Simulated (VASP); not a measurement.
# SrO (Fm-3m) in VASP: further runs, part 2 of 2

VASP 6.6.1. Earlier steps stand in the parts before.

### 4 Single point, PBE+D4

This run uses another cell than the first one, of 17.19 Å³/atom.

INCAR

```
ALGO = Normal
EDIFF = 1E-6
ENCUT = 600
GGA = PE
GGA_COMPAT = False
ISIF = 2
ISMEAR = 0
IVDW = 13
LASPH = True
LCHARG = True
LELF = True
LREAL = False
LVHAR = True
LWAVE = False
NBANDS = 15
NELM = 120
PREC = Accurate
SIGMA = 0.01
```

KPOINTS

```
k-points
0
Gamma
  6 6 6
```

POSCAR

```
SrO
1.0
    0.0000000000      2.5809588952      2.5809588952
    2.5809588952      0.0000000000      2.5809588952
    2.5809588952      2.5809588952      0.0000000000
Sr O
1 1
Direct
    0.5000000000      0.5000000000      0.5000000000
    0.0000000000      0.0000000000      0.0000000000
```

Potentials or basis: VASP PAW PBE potentials, release 64 (Sr_sv, O).

The run is started by

```sh
cat potpaw_PBE.64/Sr_sv/POTCAR potpaw_PBE.64/O/POTCAR > POTCAR
mpirun -np 1 vasp_std > vasp.out
```

OUTCAR:

```text
EDIFF = 1E-6
   ENCUT = 600
   GGA = PE
   ISIF = 2
   ISMEAR = 0
   IVDW = 13
   LASPH = True
   LREAL = False
   NELM = 120
   PREC = Accurate

 ion  position               nearest neighbor table
   1  0.500  0.500  0.500-   2 2.58   2 2.58   2 2.58   2 2.58   2 2.58   2 2.58
   2  0.000  0.000  0.000-   1 2.58   1 2.58   1 2.58   1 2.58   1 2.58   1 2.58

  LATTYP: Found a face centered cubic cell.
 ALAT       =     5.1619177904

  Lattice vectors:

 A1 = (   0.0000000000,   2.5809588952,   2.5809588952)
 A2 = (   2.5809588952,   0.0000000000,   2.5809588952)
 A3 = (   2.5809588952,   2.5809588952,   0.0000000000)

Analysis of symmetry for initial positions (statically):
=====================================================================
 Subroutine PRICEL returns:
 Original cell was already a primitive cell.

 Routine SETGRP: Setting up the symmetry group for a
 face centered cubic supercell.

 Subroutine GETGRP returns: Found 48 space group operations
 (whereof 48 operations were pure point group operations)
 out of a pool of 48 trial point group operations.

The static configuration has the point symmetry O_h .
[... 166 lines left out ...]
      5     -12.4711      2.00000
      6       1.6080      2.00000
      7       1.6080      2.00000
      8       1.6080      2.00000
      9       5.5093      0.00000
     10       7.7936      0.00000
     11       7.7936      0.00000
     12       7.7936      0.00000
     13       9.9348      0.00000
     14       9.9348      0.00000
[... 257 lines left out ...]
      2     -14.0248      2.00000
      3     -13.2574      2.00000
      4     -12.9726      2.00000
      5     -12.0615      2.00000
      6       0.7346      2.00000
      7       1.1316      2.00000
      8       1.2614      2.00000
      9       6.2426      0.00000
     10       9.1367      0.00000
     11       9.9800      0.00000
     12      12.5127      0.00000
     13      12.6181      0.00000
     14      14.4383      0.00000
     15      14.9688      0.00000

------------------------ aborting loop because EDIFF is reached ----------------------------------------

  DFT-D4 for vdW energy calculation

  Edisp (eV):   -0.33720

  FORCE on cell =-STRESS in cart. coord.  units (eV):
  Direction    XX          YY          ZZ          XY          YZ          ZX
  --------------------------------------------------------------------------------------
  -------------------------------------------------------------------------------------
  Total       0.09336     0.09336     0.09336    -0.00000    -0.00000     0.00000
  in kB       4.35031     4.35031     4.35031    -0.00000    -0.00000     0.00000
  external pressure =        4.35 kB  Pullay stress =        0.00 kB

 VOLUME and BASIS-vectors are now :
 -----------------------------------------------------------------------------
  energy-cutoff  :      600.00
  volume of cell :       34.39
      direct lattice vectors                 reciprocal lattice vectors
     0.000000000  2.580958895  2.580958895    -0.193726448  0.193726448  0.193726448
     2.580958895  0.000000000  2.580958895     0.193726448 -0.193726448  0.193726448
     2.580958895  2.580958895  0.000000000     0.193726448  0.193726448 -0.193726448

 POSITION                                       TOTAL-FORCE (eV/Angst)
 -----------------------------------------------------------------------------------
      2.58096      2.58096      2.58096        -0.000000     -0.000000      0.000000
      0.00000      0.00000      0.00000         0.000000      0.000000     -0.000000
 -----------------------------------------------------------------------------------
    total drift:                               -0.000000      0.000000      0.000000

  FREE ENERGIE OF THE ION-ELECTRON SYSTEM (eV)
  ---------------------------------------------------
  free  energy   TOTEN  =       -12.3873070588 eV

  energy  without entropy=      -12.3873070588  energy(sigma->0) =      -12.38730706
```

OSZICAR:

```text
N       E                     dE             d eps       ncg     rms          rms(c)
DAV:   1     0.680790743889E+02    0.68079E+02   -0.85755E+03   480   0.112E+03
DAV:   2    -0.105590303081E+02   -0.78638E+02   -0.72449E+02   650   0.228E+02
DAV:   3    -0.141905294563E+02   -0.36315E+01   -0.36050E+01   733   0.413E+01
DAV:   4    -0.142494584327E+02   -0.58929E-01   -0.58918E-01   575   0.401E+00
DAV:   5    -0.142500221106E+02   -0.56368E-03   -0.56368E-03   637   0.363E-01    0.161E+01
DAV:   6    -0.122027788918E+02    0.20472E+01   -0.67300E+00   487   0.194E+01    0.190E+01
DAV:   7    -0.120594510273E+02    0.14333E+00   -0.30548E-01   564   0.490E+00    0.110E+01
DAV:   8    -0.120481355864E+02    0.11315E-01   -0.12022E-01   620   0.347E+00    0.429E-01
DAV:   9    -0.120494855696E+02   -0.13500E-02   -0.58816E-03   619   0.487E-01    0.235E-01
DAV:  10    -0.120499393771E+02   -0.45381E-03   -0.45238E-04   515   0.202E-01    0.875E-02
DAV:  11    -0.120500855987E+02   -0.14622E-03   -0.14730E-04   529   0.907E-02    0.279E-02
DAV:  12    -0.120501042202E+02   -0.18621E-04   -0.28602E-05   515   0.396E-02    0.252E-02
DAV:  13    -0.120501042687E+02   -0.48500E-07   -0.16842E-06   535   0.114E-02
   1 F= -.12387307E+02 E0= -.12387307E+02  d E =-.102081E-51
```

stdout:

```text
POSCAR found type information on POSCAR SrO
 POSCAR found :  2 types and       2 ions
 scaLAPACK will be used
 LDA part: xc-table for (Slater+PW92), standard interpolation
 POSCAR, INCAR and KPOINTS ok, starting setup
 FFT: planning ... GRIDC
 FFT: planning ... GRID_SOFT
 FFT: planning ... GRID
 WAVECAR not read
 entering main loop
```

Run time: 16 s. Hardware: 1 thread of Intel Xeon 8481C, shared host; peak memory 0.17 GiB.

What came out:

| Property | Result |
| --- | --- |
| Free energy | -12.3873 eV |
| Pressure | 0.4 GPa |
| Band gap on the k mesh | 3.27 eV (least direct gap 3.37 eV) |
| Dispersion energy per atom | -0.169 eV |

A k mesh can miss the band edges. A hybrid or GW would open this gap; PBE tends to underestimate it.

### 5 Single point, PBE

This run uses another cell than the first one, of 17.52 Å³/atom.

INCAR

```
SYSTEM = SrO
  PREC = Accurate
  ENCUT = 600
  EDIFF = 1E-6
  ISMEAR = 0
  SIGMA = 0.01
  LREAL = .FALSE.
  LASPH = .TRUE.
  NELM = 120
  ALGO = Normal
  ISIF = 2
  LWAVE = .FALSE.
  LCHARG = .FALSE.
  GGA = PE
  NBANDS = 15
  GGA_COMPAT = .FALSE.
```

KPOINTS

```
Automatic mesh
0
G
  6 6 6
  0 0 0
```

POSCAR

```
SrO
1.0
    0.0000000000      2.5972852965      2.5972852965
    2.5972852965      0.0000000000      2.5972852965
    2.5972852965      2.5972852965      0.0000000000
Sr O
1 1
Direct
    0.5000000000      0.5000000000      0.5000000000
    0.0000000000      0.0000000000      0.0000000000
```

Potentials or basis: VASP PAW PBE potentials, release 64 (Sr_sv, O).

The run is started by

```sh
cat potpaw_PBE.64/Sr_sv/POTCAR potpaw_PBE.64/O/POTCAR > POTCAR
mpirun -np 1 vasp_std > vasp.out
```

OUTCAR:

```text
SYSTEM = SrO
   PREC = Accurate
   ENCUT = 600
   EDIFF = 1E-6
   ISMEAR = 0
   LREAL = .FALSE.
   LASPH = .TRUE.
   NELM = 120
   ISIF = 2
   GGA = PE

 ion  position               nearest neighbor table
   1  0.500  0.500  0.500-   2 2.60   2 2.60   2 2.60   2 2.60   2 2.60   2 2.60
   2  0.000  0.000  0.000-   1 2.60   1 2.60   1 2.60   1 2.60   1 2.60   1 2.60

  LATTYP: Found a face centered cubic cell.
 ALAT       =     5.1945705930

  Lattice vectors:

 A1 = (   0.0000000000,   2.5972852965,   2.5972852965)
 A2 = (   2.5972852965,   0.0000000000,   2.5972852965)
 A3 = (   2.5972852965,   2.5972852965,   0.0000000000)

Analysis of symmetry for initial positions (statically):
=====================================================================
 Subroutine PRICEL returns:
 Original cell was already a primitive cell.

 Routine SETGRP: Setting up the symmetry group for a
 face centered cubic supercell.

 Subroutine GETGRP returns: Found 48 space group operations
 (whereof 48 operations were pure point group operations)
 out of a pool of 48 trial point group operations.

The static configuration has the point symmetry O_h .

Analysis of symmetry for dynamics (positions and initial velocities):
[... 169 lines left out ...]
     10       7.6637      0.00000
     11       7.6637      0.00000
     12       7.6637      0.00000
     13       9.7630      0.00000
     14       9.7630      0.00000
[... 257 lines left out ...]
      2     -14.0847      2.00000
      3     -13.3840      2.00000
      4     -13.1161      2.00000
      5     -12.2214      2.00000
      6       0.6651      2.00000
      7       1.0218      2.00000
      8       1.1625      2.00000
      9       6.1330      0.00000
     10       8.9602      0.00000
     11       9.7511      0.00000
     12      12.2708      0.00000
     13      12.3782      0.00000
     14      14.1170      0.00000
     15      14.6711      0.00000

------------------------ aborting loop because EDIFF is reached ----------------------------------------

  FORCE on cell =-STRESS in cart. coord.  units (eV):
  Direction    XX          YY          ZZ          XY          YZ          ZX
  --------------------------------------------------------------------------------------
  -------------------------------------------------------------------------------------
  Total        0.0972582      0.0972582      0.0972582     -0.0000000      0.0000000     -0.0000000
  in kB        4.4468044      4.4468044      4.4468044     -0.0000000      0.0000000     -0.0000000
  external PRESSURE =       4.4468044 kB  Pullay stress =       0.0000000 kB

 VOLUME and BASIS-vectors are now :
 -----------------------------------------------------------------------------
  energy-cutoff  :      600.00
  volume of cell :       35.04
      direct lattice vectors                 reciprocal lattice vectors
     0.000000000  2.597285296  2.597285296    -0.192508694  0.192508694  0.192508694
     2.597285296  0.000000000  2.597285296     0.192508694 -0.192508694  0.192508694
     2.597285296  2.597285296  0.000000000     0.192508694  0.192508694 -0.192508694

 POSITION                                       TOTAL-FORCE (eV/Angst)
 -----------------------------------------------------------------------------------
      2.59729      2.59729      2.59729         0.000000      0.000000     -0.000000
      0.00000      0.00000      0.00000        -0.000000     -0.000000      0.000000
 -----------------------------------------------------------------------------------
    total drift:                               -0.000000      0.000000      0.000000

  FREE ENERGIE OF THE ION-ELECTRON SYSTEM (eV)
  ---------------------------------------------------
  free  energy   TOTEN  =       -12.0560868299 eV

  energy  without entropy=      -12.0560868299  energy(sigma->0) =      -12.05608683
```

Wall time 16 s (1 thread of Intel Xeon 8481C, shared host); peak memory 0.17 GiB.

What came out:

```
Free energy            : -12.0561 eV
Pressure               : 0.4 GPa
Band gap on the k mesh : 3.28 eV (least direct gap 3.39 eV)
```

Levels at points of the mesh, in eV from the valence-band top:
| k point | band 4 | band 5 | band 6 | band 7 | band 8 | band 9 | band 10 | band 11 | band 12 | band 13 |
| --- | --- | --- | --- | --- | --- | --- | --- | --- | --- | --- |
| (0.00, 0.00, 0.00) | -14.17 | -14.17 | 0.00 | 0.00 | 0.00 | 3.77 | 6.14 | 6.14 | 6.14 | 8.24 |
| (0.50, 0.00, 0.00) | -14.24 | -12.99 | -2.11 | -1.08 | -1.08 | 6.42 | 8.21 | 8.67 | 8.67 | 11.62 |
| (0.50, 0.50, 0.00) | -14.50 | -14.50 | -0.48 | -0.11 | -0.11 | 3.28 | 7.58 | 9.97 | 10.11 | 10.85 |

A k mesh can miss the band edges. A hybrid or GW would open this gap; PBE tends to underestimate it.

### 6 Overview

```tsv
task	level	cell	gap on the mesh (eV)	pressure (GPa)	relaxed volume (Å³/atom)
relaxation of cell and atoms	PBE	relaxed from a = 3.629 Å, angles 60.0°, 2 atoms	3.28	0.0	17.62
relaxation of cell and atoms	PBE+D4	relaxed from a = 3.629 Å, angles 60.0°, 2 atoms	3.27	0.0	17.28
single point	PBE+D4	a = 3.650 Å, angles 60.0°, 2 atoms	3.27	0.4	-
single point	PBE	a = 3.673 Å, angles 60.0°, 2 atoms	3.28	0.4	-
```

Alike in all rows: potentials or basis VASP PAW PBE potentials, release 64 (Sr_sv, O); no spin polarisation; k mesh 6 × 6 × 6; cutoff (eV) 600; smearing gaussian 0.01 eV.

Absolute energies hang on the potentials; compare differences alone.
